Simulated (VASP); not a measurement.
# WC (Fm-3m) in VASP: notebook

Aim: see how the results for WC move with the level of theory and the settings. Levels: PBEsol, LDA. Tasks: single point.

Program: VASP 6.6.1. These are calculated values, not measurements. Logs are shortened: lines on timing, memory, paths and dates and some standing lists are left out, and cuts for length are marked.

## 1. The cell of the first run

It takes space group Fm-3m (No. 225, cubic). Conventional cell: a = 4.385 Å, b = 4.385 Å, c = 4.385 Å, α = 90.00°, β = 90.00°, γ = 90.00°. Within 2.9 Å of W (site symmetry m-3m) lie 6 C at 2.19 Å. C (site symmetry m-3m) has 6 W at 2.19 Å within 2.9 Å.

## 2. Single point, PBEsol

INCAR reads:

```
SYSTEM = WC
PREC = Accurate
ENCUT = 600
EDIFF = 1E-6
ISMEAR = 1
SIGMA = 0.15
LREAL = .False.
LASPH = .True.
NELM = 120
ALGO = Normal
ISIF = 2
LWAVE = .False.
LCHARG = .True.
GGA = PS
LELF = .True.
LVHAR = .True.
NBANDS = 16
GGA_COMPAT = .False.
```

KPOINTS reads:

```
regular mesh
0
Gamma
  12 12 12
  0 0 0
```

POSCAR reads:

```
WC
1.0
    0.0000000000      2.1926800000      2.1926800000
    2.1926800000      0.0000000000      2.1926800000
    2.1926800000      2.1926800000      0.0000000000
W C
1 1
Direct
    0.0000000000      0.0000000000      0.0000000000
    0.5000000000      0.5000000000      0.5000000000
```

Potentials or basis: VASP PAW PBE potentials, release 64 (W_sv, C).

Command:

```bash
cat potpaw_PBE.64/W_sv/POTCAR potpaw_PBE.64/C/POTCAR > POTCAR
mpirun -np 1 vasp_std > vasp.out
```

OUTCAR:

```text
SYSTEM = WC
   PREC = Accurate
   ENCUT = 600
   EDIFF = 1E-6
   ISMEAR = 1
   LREAL = .False.
   LASPH = .True.
   NELM = 120
   ISIF = 2
   GGA = PS

 ion  position               nearest neighbor table
   1  0.000  0.000  0.000-   2 2.19   2 2.19   2 2.19   2 2.19   2 2.19   2 2.19
   2  0.500  0.500  0.500-   1 2.19   1 2.19   1 2.19   1 2.19   1 2.19   1 2.19

  LATTYP: Found a face centered cubic cell.
 ALAT       =     4.3853600000

  Lattice vectors:

 A1 = (   0.0000000000,   2.1926800000,   2.1926800000)
 A2 = (   2.1926800000,   0.0000000000,   2.1926800000)
 A3 = (   2.1926800000,   2.1926800000,   0.0000000000)

Analysis of symmetry for initial positions (statically):
=====================================================================
 Subroutine PRICEL returns:
 Original cell was already a primitive cell.

 Routine SETGRP: Setting up the symmetry group for a
 face centered cubic supercell.

 Subroutine GETGRP returns: Found 48 space group operations
 (whereof 48 operations were pure point group operations)
 out of a pool of 48 trial point group operations.

The static configuration has the point symmetry O_h .

Analysis of symmetry for dynamics (positions and initial velocities):
=====================================================================
 Subroutine PRICEL returns:
 Original cell was already a primitive cell.

 Routine SETGRP: Setting up the symmetry group for a
 face centered cubic supercell.

 Subroutine GETGRP returns: Found 48 space group operations
 (whereof 48 operations were pure point group operations)
 out of a pool of 48 trial point group operations.

The dynamic configuration has the point symmetry O_h .

 Subroutine INISYM returns: Found 48 space group operations
 (whereof 48 operations are pure point group operations),
 and found     1 'primitive' translations

----------------------------------------------------------------------------------------

                                     Primitive cell

  volume of cell :      21.0841

  direct lattice vectors                    reciprocal lattice vectors
     0.000000000  2.192680000  2.192680000    -0.228031450  0.228031450  0.228031450
     2.192680000  0.000000000  2.192680000     0.228031450 -0.228031450  0.228031450
     2.192680000  2.192680000  0.000000000     0.228031450  0.228031450 -0.228031450

  length of vectors
     3.100917794  3.100917794  3.100917794     0.394962057  0.394962057  0.394962057

  position of ions in fractional coordinates (direct lattice)
     0.000000000  0.000000000  0.000000000
     0.500000000  0.500000000  0.500000000

  ion indices of the primitive-cell ions
   primitive index   ion index
                 1           1
                 2           2

----------------------------------------------------------------------------------------

 KPOINTS: regular mesh

Automatic generation of k-mesh.
 Grid dimensions read from file:
 generate k-points for:   12   12   12

 Generating k-lattice:

  Cartesian coordinates                     Fractional coordinates (reciprocal lattice)
    -0.019002621  0.019002621  0.019002621     0.083333333  0.000000000  0.000000000
     0.019002621 -0.019002621  0.019002621     0.000000000  0.083333333  0.000000000
     0.019002621  0.019002621 -0.019002621     0.000000000  0.000000000  0.083333333

  Length of vectors
     0.032913505  0.032913505  0.032913505

  Shift w.r.t. Gamma in fractional coordinates (k-lattice)
     0.000000000  0.000000000  0.000000000

 Subroutine IBZKPT returns following result:
 ===========================================

 Found     72 irreducible k-points:

 Following reciprocal coordinates:
            Coordinates               Weight
  0.000000  0.000000  0.000000      1.000000
  0.083333  0.000000  0.000000      8.000000
  0.166667  0.000000  0.000000      8.000000
  0.250000  0.000000  0.000000      8.000000
  0.333333  0.000000  0.000000      8.000000
  0.416667  0.000000  0.000000      8.000000
[... 16 lines left out ...]
  0.500000  0.166667  0.000000     24.000000
 -0.416667  0.166667  0.000000     24.000000
 [... further k-points ...]
   k-points           NKPTS =     72   k-points in BZ     NKDIM =     72   number of bands    NBANDS=     16
   number of dos      NEDOS =    301   number of ions     NIONS =      2
   total plane-waves  NPLWV =  21952
   dimension x,y,z NGX =    28 NGY =   28 NGZ =   28
   dimension x,y,z NGXF=    56 NGYF=   56 NGZF=   56
   ions per type =               1   1
   NGX,Y,Z   is equivalent  to a cutoff of  15.01, 15.01, 15.01 a.u.
   NGXF,Y,Z  is equivalent  to a cutoff of  30.02, 30.02, 30.02 a.u.
 SYSTEM =  WC
   PREC   = accura    normal or accurate (medium, high low for compatibility)
   ISTART =      0    job   : 0-new  1-cont  2-samecut
   ICHARG =      2    charge: 1-file 2-atom 10-const
   ISPIN  =      1    spin polarized calculation?
   LNONCOLLINEAR =      F non collinear calculations
   LSORBIT =      F    spin-orbit coupling
   LASPH  =      T    aspherical Exc in radial PAW
   ENCUT  =  600.0 eV  44.10 Ry    6.64 a.u.   6.19  6.19  6.19*2*pi/ulx,y,z
   NELM   =    120;   NELMIN=  2; NELMDL= -5     # of ELM steps
   EDIFF  = 0.1E-05   stopping-criterion for ELM
   LREAL  =      F    real-space projection
   EDIFFG = 0.1E-04   stopping-criterion for IOM
   NSW    =      0    number of steps for IOM
   IBRION =     -1    ionic relax: 0-MD 1-quasi-New 2-CG
   NFREE  =      0    steps in history (QN), initial steepest desc. (CG)
   ISIF   =      2    stress and relaxation
   ISYM   =      2    0-nonsym 1-usesym 2-fastsym
   POTIM  = 0.5000    time-step for ionic-motion
   TEBEG  =    0.0;   TEEND  =   0.0 temperature during run
   PSTRESS=    0.0 pullay stress
   NELECT =      18.0000    total number of electrons
   NUPDOWN=      -1.0000    fix difference up-down
   EMIN   =  10.00;   EMAX   =-10.00  energy-range for DOS
   EFERMI =   0.00;   METHOD = LEGACY
   ISMEAR =     1;   SIGMA  =   0.15  broadening in eV -4-tet -1-fermi 0-gaus
   EFERMI_NEDOS =   21; number of points for ismear=-14 and -15
   IALGO  =     38    algorithm
   IMIX   =      4    mixing-type and parameters
     AMIX     =   0.40;   BMIX     =  1.00
     AMIX_MAG =   1.60;   BMIX_MAG =  1.00
  volume/ion in A,a.u.               =      10.54        71.14
  Fermi-wavevector in a.u.,A,eV,Ry     =   1.553032  2.934805 32.816007  2.411908
  Thomas-Fermi vector in A             =   2.657321
   LORBIT       =      0    0 simple, 1 ext, 2 COOP (PROOUT), +10 PAW based schemes
   GGA     = PS    functional components
   LHFCALC =     F    Hartree Fock is set to
   AEXX    =    0.0000 exact exchange contribution
   IVDW    =     0    specifies the selected vdW correction
   LEPSILON=     F    determine dielectric tensor
   LRPA    =     F    only Hartree local field effects (RPA)
 non-spin polarized calculation
 Methfessel and Paxton  Order N= 1 SIGMA  =   0.15
  energy-cutoff  :      600.00
  volume of cell :       21.08
 maximum number of plane-waves:       725
 NGX is ok and might be reduce to    28

 number of electron      18.0000001 magnetization

 Free energy of the ion-electron system (eV)
  ---------------------------------------------------
  ext. energy  EPLUGINS =         0.00000000
  ---------------------------------------------------
  free energy    TOTEN  =       -22.99095343 eV

  energy without entropy =      -22.99328215  energy(sigma->0) =      -22.99172967

 E-fermi :  12.2234     XC(G=0): -13.8426

 val. band max:       12.1510942484   @ k =  -0.3333   0.1667   0.0000
 cond. band min:      12.2502850812   @ k =  -0.2500   0.3333   0.0833
 fundamental gap:      0.0991908328
 Fermi energy:        12.2233687752

 k-point     1 :       0.0000    0.0000    0.0000
  band No.  band energies     occupation
      1     -63.1292      2.00000
      2     -27.1245      2.00000
      3     -27.1245      2.00000
      4     -27.1245      2.00000
      5      -3.5271      2.00000
      6       9.4879      2.00000
[... 8 lines left out ...]
     15      21.8803      0.00000
     16      35.4839      0.00000

 k-point     2 :       0.0833    0.0000    0.0000
  band No.  band energies     occupation
      1     -63.1267      2.00000
      2     -27.1657      2.00000
      3     -27.1289      2.00000
      4     -27.1289      2.00000
      5      -3.3315      2.00000
      6       8.8230      2.00000
[... 8 lines left out ...]
     15      22.3382      0.00000
     16      33.4304      0.00000

 k-point     3 :       0.1667    0.0000    0.0000
  band No.  band energies     occupation
      1     -63.1199      2.00000
      2     -27.2771      2.00000
      3     -27.1410      2.00000
      4     -27.1410      2.00000
      5      -2.7685      2.00000
      6       7.5071      2.00000
[... 8 lines left out ...]
     15      23.4777      0.00000
     16      30.7134      0.00000

 k-point     4 :       0.2500    0.0000    0.0000
  band No.  band energies     occupation
      1     -63.1107      2.00000
      2     -27.4259      2.00000
      3     -27.1574      2.00000
      4     -27.1574      2.00000
      5      -1.9041      2.00000
      6       6.0501      2.00000
[... 8 lines left out ...]
     15      24.4435      0.00000
     16      29.2904      0.00000
[... 324 lines left out ...]
 k-point    22 :       0.4167    0.1667    0.0000
  band No.  band energies     occupation
      1     -63.0938      2.00000
      2     -27.5879      2.00000
      3     -27.2482      2.00000
      4     -27.2293      2.00000
      5      -0.4475      2.00000
      6       4.2057      2.00000
[... 8 lines left out ...]
     15      23.8830      0.00000
     16      26.2842      0.00000

 k-point    23 :       0.5000    0.1667    0.0000
  band No.  band energies     occupation
      1     -63.0890      2.00000
      2     -27.6507      2.00000
      3     -27.2780      2.00000
      4     -27.2265      2.00000
      5       0.2867      2.00000
      6       3.5098      2.00000
[... 8 lines left out ...]
     15      23.8272      0.00000
     16      25.7492      0.00000

 k-point    24 :      -0.4167    0.1667    0.0000
  band No.  band energies     occupation
      1     -63.0884      2.00000
      2     -27.6563      2.00000
      3     -27.2983      2.00000
      4     -27.2124      2.00000
      5       0.5520      2.00000
      6       3.2284      2.00000
[... 8 lines left out ...]
     15      24.4463      0.00000
     16      25.4862      0.00000

 [... further k-points ...]

------------------------ aborting loop because EDIFF is reached ----------------------------------------

  FORCE on cell =-STRESS in cart. coord.  units (eV):
  Direction    XX          YY          ZZ          XY          YZ          ZX
  --------------------------------------------------------------------------------------
  -------------------------------------------------------------------------------------
  Total       -1.2331064     -1.2331064     -1.2331064      0.0000000     -0.0000000     -0.0000000
  in kB      -93.7034061    -93.7034061    -93.7034061      0.0000000     -0.0000000     -0.0000000
  external PRESSURE =     -93.7034061 kB  Pullay stress =       0.0000000 kB

 VOLUME and BASIS-vectors are now :
 -----------------------------------------------------------------------------
  energy-cutoff  :      600.00
  volume of cell :       21.08
      direct lattice vectors                 reciprocal lattice vectors
     0.000000000  2.192680000  2.192680000    -0.228031450  0.228031450  0.228031450
     2.192680000  0.000000000  2.192680000     0.228031450 -0.228031450  0.228031450
     2.192680000  2.192680000  0.000000000     0.228031450  0.228031450 -0.228031450

 POSITION                                       TOTAL-FORCE (eV/Angst)
 -----------------------------------------------------------------------------------
      0.00000      0.00000      0.00000        -0.000000      0.000000      0.000000
      2.19268      2.19268      2.19268         0.000000     -0.000000     -0.000000
 -----------------------------------------------------------------------------------
    total drift:                               -0.000000      0.000000      0.000000

  FREE ENERGIE OF THE ION-ELECTRON SYSTEM (eV)
  ---------------------------------------------------
  free  energy   TOTEN  =       -22.9909534303 eV

  energy  without entropy=      -22.9932821529  energy(sigma->0) =      -22.99172967
```

Wall time 44 s (1 thread of AMD EPYC (Zen 3), shared host); peak memory 0.15 GiB.

What came out:

```
Free energy            : -22.9910 eV
Pressure               : -9.4 GPa
Band gap on the k mesh : zero (bands 9 and 10 overlap by 3.17 eV)
```

Caveat: the cell stands under tension; the PAW data sets were made with another functional, which shifts forces and pressure a little; spin-orbit coupling is left out, which moves the levels of the heavy elements.

## 3. Single point, LDA

INCAR reads:

```
SYSTEM = WC
ALGO = Normal
EDIFF = 1E-6
ENCUT = 600
GGA_COMPAT = .False.
ISIF = 2
ISMEAR = 1
LASPH = .True.
LCHARG = .False.
LREAL = .False.
LWAVE = .False.
NBANDS = 16
NELM = 120
PREC = Accurate
SIGMA = 0.15
```

KPOINTS reads:

```
k-points
0
Gamma
  12 12 12
  0 0 0
```

POSCAR is that of step 2.

Potentials or basis: VASP PAW LDA potentials, release 64 (W_sv, C).

Command:

```bash
cat potpaw_LDA.64/W_sv/POTCAR potpaw_LDA.64/C/POTCAR > POTCAR
mpirun -np 1 vasp_std > vasp.out
```

Run time: 27 s. Hardware: 1 thread of Intel Xeon (Emerald Rapids), shared host; peak memory 0.17 GiB.

Results (log left out):

- Free energy: -23.7828 eV
- Pressure: -14.2 GPa
- Band gap on the k mesh: zero (bands 9 and 10 overlap by 3.14 eV)

Levels at points of the mesh, in eV from the Fermi level:
```tsv
k point	band 6	band 7	band 8	band 9	band 10	band 11	band 12	band 13
(0.00, 0.00, 0.00)	-2.73	-2.73	-2.73	-0.99	-0.99	-0.99	-0.95	-0.95
(0.50, 0.00, 0.00)	-9.70	-6.52	-6.52	1.05	1.05	2.35	5.07	8.78
(0.50, 0.50, 0.00)	-5.72	-5.45	-2.40	-2.40	0.86	2.28	2.28	5.48
```

Caveat: the cell stands under tension; spin-orbit coupling is left out, which moves the levels of the heavy elements.

The gap in the log of VASP goes by the Fermi energy; the results here count the filled bands.